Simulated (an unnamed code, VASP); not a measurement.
RbLiGe2S2: VASP beside the unnamed code

```
CELL_PARAMETERS angstrom
4.13498 0.00000 0.00000
-2.06749 3.58100 0.00000
0.00000 0.00000 10.29594
ATOMIC_POSITIONS crystal
Rb 0.00000 0.00000 0.00000
Li 0.00000 0.00000 0.50000
Ge 0.66667 0.33333 0.68084
Ge 0.33333 0.66667 0.31916
S 0.66667 0.33333 0.22825
S 0.33333 0.66667 0.77175
```

Change from the starting cell: species swapped into the LiSmCu2P2 type (P-3m1, No. 164).

Alike in both runs: functional PBE; k mesh 6 × 6 × 4; occupations gaussian, width 0.1 eV; no spin polarisation.

The unnamed code relaxed the structure, and its values are those at the end. VASP's run is a single point on that final structure, the one shown.

```csv
,VASP,unnamed code
version,VASP 6.6.1,unnamed code
potentials or method,"VASP PAW PBE potentials, release 64 (Rb_sv, Li_sv, Ge_d, S)","scalar-relativistic, plane waves, PAW"
plane-wave cutoff (eV),520,420
valence electrons in the cell,52,52
```

```csv
,VASP,unnamed code,unnamed code less VASP
gap on the k mesh at the Fermi level (eV),none,none,-
rms of the force components (eV/Å),0.005,0.006,+0.0012
```

A gap of «none» marks a metal or a gap that the smearing closes. With one functional, cell and mesh, what is left measures potentials, basis and numerics.

Noted on VASP's run: the cutoff is under 1.25 times that of the potentials, so the pressure is a little rough.

How long it took:

- unnamed code: 40 s of wall time on 1 thread of an AMD EPYC 9R45 (Zen 5), started by `dft run input.yaml --threads 1 --pin off --max-ram 2560MiB --backend cpu --events-out ev --progress --plain --runs-dir out`.

Each time is that of a single run on a shared host, so it is rough. The unnamed code's time covers its whole relaxation, of 15 steps. The unnamed code was a development build.
